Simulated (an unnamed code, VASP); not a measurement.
# WS2 in VASP and in the unnamed code

```xyz
3
Lattice="1.5790 0.9116 6.1633 -1.5790 0.9116 6.1633 0.0000 -1.8233 6.1633" Properties=species:S:1:pos:R:3 pbc="T T T"
W     0.0000    0.0900    0.0000
S     0.0000    0.0000   13.8730
S     0.0000    0.0000   10.7427
```

Change from the starting cell: one atom moved.

Alike in both runs: task single point; functional PBEsol; k mesh 12 × 12 × 12; occupations gaussian, width 0.02 eV; no spin polarisation.

```csv
,VASP,unnamed code
version,VASP 6.6.1,unnamed code
potentials or method,"VASP PAW PBE potentials, release 64 (W_sv, S)","scalar-relativistic, plane waves, PAW"
plane-wave cutoff (eV),520,420
valence electrons in the cell,26,26
```

The unnamed code gave:

```
gap on the k mesh at the Fermi level (eV)                     : 0.92
least direct gap on the mesh (eV)                             : 1.81
pressure (GPa)                                                : -0.1
traceless stress, the component that is largest in VASP (GPa) : -2.54
rms of the force components (eV/Å)                            : 0.810
```

**Question.** What did VASP give for the same quantities?

**Answer.** gap on the k mesh at the Fermi level (eV): 0.93; least direct gap on the mesh (eV): 1.83; pressure (GPa): 0.0; traceless stress, the component that is largest in VASP (GPa): -2.56; rms of the force components (eV/Å): 0.812.

VASP's potentials were made for PBE, not for PBEsol. Atom by atom the forces differ by 0.010 eV/Å (rms over components). The functional is the same, so the differences come from potentials, cutoffs and numerics.

Spin-orbit coupling is off throughout.
